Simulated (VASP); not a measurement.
Set up this calculation in VASP 6.6.1, as the native input.

- Task: relaxation of cell and atoms
- Functional: PBE
- Potentials or basis: VASP PAW PBE potentials, release 64 (Hf_pv, H)
- Cutoff: 500 eV
- k mesh: 3 × 3 × 3
- Occupations: gaussian, width 0.2 eV
- Spin: no spin polarisation
- Dipole correction: no
- Further INCAR settings: ALGO = Normal; EDIFF = 1e-07; IBRION = 2; EDIFFG = -0.08; NSW = 36; ISIF = 3

The structure of Hf3H lies in POSCAR:

```
Hf3H
1.0
    5.0438706700      0.0000000000      0.0000000000
    0.0000000000      5.0438706700      0.0000000000
    0.0000000000      0.0000000000      5.0438706700
Hf H
6 2
Direct
    0.2500000000      0.0000000000      0.5000000000
    0.7500000000      0.0000000000      0.5000000000
    0.5000000000      0.2500000000      0.0000000000
    0.5000000000      0.7500000000      0.0000000000
    0.0000000000      0.5000000000      0.2500000000
    0.0000000000      0.5000000000      0.7500000000
    0.0000000000      0.0000000000      0.0000000000
    0.5000000000      0.5000000000      0.5000000000
```

The cell was generated, and may not be a known phase.

The input as run:

INCAR

```
SYSTEM = Hf3H
PREC = Accurate
ENCUT = 500
EDIFF = 1E-7
ISMEAR = 0
SIGMA = 0.2
LREAL = .False.
LASPH = .True.
NELM = 120
ALGO = Normal
ISIF = 3
LWAVE = .False.
LCHARG = .False.
GGA = PE
IBRION = 2
NSW = 36
EDIFFG = -0.08
GGA_COMPAT = .False.
NELMIN = 4
```

KPOINTS

```
Automatic mesh
0
Gamma
  3 3 3
  0 0 0
```

Potentials or basis: VASP PAW PBE potentials, release 64 (Hf_pv, H).

Run with:

```bash
$ cat potpaw_PBE.64/Hf_pv/POTCAR potpaw_PBE.64/H/POTCAR > POTCAR
$ mpirun -np 1 vasp_std > vasp.out
```

Results of the run:

```json
{
  "Relaxed volume": "19.10 Å³/atom",
  "Relaxed cell": "a = 5.346 Å, b = 5.346 Å, c = 5.346 Å, α = 90.00°, β = 90.00°, γ = 90.00°",
  "Space group after relaxing (to 0.1 Å)": "Pm-3n (No. 223)",
  "Energy gained by relaxing": "171.3 meV/atom",
  "Ionic steps": "3",
  "Pressure after relaxing": "0.0 GPa",
  "Band gap on the k mesh": "zero (bands 31 and 32 overlap by 0.95 eV)"
}
```

Caveat: the k points lie up to 0.39 Å⁻¹ apart in the final cell, too coarse for converged energies and pressures of a metal; the volume moved by over 15 % at a fixed basis, so the end points are rough; spin-orbit coupling is left out, which moves the levels of the heavy elements.

Wall time 110 s on 1 thread of Intel(R) Xeon(R) Processor (Emerald Rapids), with other jobs on the host, peak memory 0.24 GiB.
